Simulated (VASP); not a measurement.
Input of a VASP 6.6.1 run:

The input INCAR:

```
ALGO = Normal
EDIFF = 1E-6
ENCUT = 400
GGA = PE
GGA_COMPAT = False
ISIF = 2
ISMEAR = 0
ISPIN = 2
LASPH = True
LCHARG = True
LELF = True
LORBIT = 11
LREAL = Auto
LVHAR = True
LWAVE = False
MAGMOM = 0.5 0.5 0 0.5 0 0 0 0 0 0.5 0 0 0 0 0 0 0 0 0 0 0 0 0 0 0 0 0 0.5 0 0 0 0 0 0 0 0 0 0 0 0 0 0 0 0 0 0 0 0 0 0 0 0 0 0
NBANDS = 280
NELM = 200
PREC = Accurate
SIGMA = 0.05
```

Contents of KPOINTS:

```
k-points
0
Gamma
  1 1 1
```

File POSCAR:

```
Zn27Se26S
1.0
    0.0000000000      8.5014000000      8.5014000000
    8.5014000000      0.0000000000      8.5014000000
    8.5014000000      8.5014000000      0.0000000000
Zn S Se
27 1 26
Direct
    0.0027565183      0.0025818750      0.0032975168
    0.0030736020      0.0025922801      0.3249621227
    0.0001377431     -0.0000710854      0.6667872831
    0.0028344993      0.3242613084      0.0030179040
    0.0003399188      0.3329998142      0.3331313700
    0.0003261384      0.3328594585      0.6668939513
    0.0001345872      0.6662892120      0.0002370664
    0.0003329506      0.6665453768      0.3332742132
    0.0001230979      0.6663005251      0.6667608114
    0.3245542669      0.0026362061      0.0030041066
    0.3332110361      0.0001716815      0.3331493099
    0.3330483118      0.0001441845      0.6669359709
    0.3330633266      0.3328663148      0.0004758069
    0.3333491001      0.3331213975      0.3334685707
    0.3331289421      0.3328992543      0.6669332395
    0.3331533554      0.6665363036      0.0004574106
    0.3331696989      0.6665193269      0.3332601330
    0.3336040339      0.6663911165      0.6667052162
    0.6665437137     -0.0000830290      0.0002356341
    0.6667913074      0.0001432799      0.3333367461
    0.6665779326     -0.0000815895      0.6667075108
    0.6667167674      0.3329647513      0.0004494453
    0.6668180640      0.3328445120      0.3333077959
    0.6665774444      0.3334082491      0.6667137974
    0.6666176580      0.6663615710      0.0002193934
    0.6665574322      0.6663970480      0.3337274279
    0.6665839844      0.6664047528      0.6666904607
    0.0832976679      0.0829931759      0.0836174134
    0.0831276201      0.0829071199      0.4156353620
    0.0829949038      0.0828019430      0.7521401283
    0.0829992545      0.4151625729      0.0831071820
    0.0833193947      0.4164481635      0.4168065742
    0.0830616347      0.4151602752      0.7519315840
    0.0830685750      0.7514949589      0.0832219905
    0.0831061224      0.7514953519      0.4156274598
    0.0834854367      0.7497615034      0.7500818634
    0.4154132451      0.0828096921      0.0831199762
    0.4166932076      0.0830999395      0.4168414148
    0.4154426281      0.0828357876      0.7519235909
    0.4166192454      0.4164383771      0.0834490479
    0.4167159122      0.4164201688      0.4168220697
    0.4165898701      0.4164053130      0.7502030776
    0.4154696269      0.7515320257      0.0831911893
    0.4165907192      0.7499030199      0.4167056581
    0.4165964985      0.7498853198      0.7502016935
    0.7516828255      0.0828813531      0.0832645069
    0.7519305169      0.0827964533      0.4156011730
    0.7499727474      0.0832969744      0.7500865498
    0.7517493622      0.4152078327      0.0832203234
    0.7500842329      0.4164094949      0.4167170014
    0.7500677093      0.4164149006      0.7501973822
    0.7499734744      0.7497562286      0.0836092162
    0.7500848834      0.7498908121      0.4167224173
    0.7499671222      0.7497498791      0.7500855457
```

Potentials or basis: VASP PAW PBE potentials, release 64 (Zn, S, Se).

Run with:

```console
$ cat potpaw_PBE.64/Zn/POTCAR potpaw_PBE.64/S/POTCAR potpaw_PBE.64/Se/POTCAR > POTCAR
$ mpirun -np 1 vasp_gam > vasp.out
```

What does it give for the band gap on the k mesh?

1.25 eV.

What does it give for the pressure?

3.0 GPa.

Estimate the largest force.

0.010 eV/Å.

Forces on the atoms (eV/Å):
```
Zn  -0.002 -0.002  0.002
Zn   0.001 -0.001 -0.003
Zn  -0.001  0.000 -0.001
Zn   0.005  0.000  0.004
Zn   0.002  0.001 -0.001
Zn   0.001 -0.001 -0.001
Zn   0.000 -0.001  0.001
Zn   0.000 -0.001 -0.001
Zn   0.001 -0.001  0.000
Zn  -0.001  0.005  0.003
Zn   0.001  0.003 -0.002
Zn  -0.001  0.001  0.000
Zn   0.000  0.000  0.002
Zn   0.000  0.000  0.000
Zn   0.000 -0.001  0.000
Zn  -0.001 -0.002 -0.001
Zn   0.000  0.000  0.000
Zn   0.000  0.000  0.001
Zn  -0.001  0.001  0.001
Zn  -0.002 -0.001 -0.001
Zn   0.000  0.002  0.000
Zn  -0.002 -0.001 -0.001
Zn  -0.001 -0.001  0.001
Zn   0.000  0.000  0.001
Zn   0.000  0.000  0.000
Zn   0.000  0.001  0.001
Zn   0.000  0.000 -0.001
S    0.000  0.000 -0.001
Se   0.000  0.001 -0.007
Se  -0.003 -0.005 -0.005
Se  -0.002 -0.003  0.000
Se   0.002 -0.002  0.002
Se   0.009 -0.002 -0.004
Se  -0.001 -0.006  0.000
Se   0.009 -0.002  0.000
Se  -0.001 -0.001 -0.002
Se  -0.006  0.000 -0.001
Se   0.001 -0.001  0.001
Se  -0.003  0.006 -0.004
Se   0.001 -0.002  0.003
Se  -0.001  0.001 -0.002
Se   0.004  0.004 -0.007
Se  -0.002 -0.001  0.008
Se   0.003 -0.002  0.004
Se   0.004  0.003  0.000
Se  -0.007 -0.003  0.001
Se  -0.004  0.003 -0.004
Se  -0.001  0.004 -0.006
Se  -0.002 -0.005  0.008
Se  -0.003  0.002  0.000
Se   0.000  0.003  0.000
Se  -0.002  0.000  0.002
Se   0.000  0.006  0.002
Se   0.004  0.000  0.006
```

Caveat: the k points lie up to 0.64 Å⁻¹ apart.

The PBE single point behind this (54 atoms in its input) took 46 min of wall time on one MPI rank of Intel Xeon 8259CL. The host was shared with other jobs.
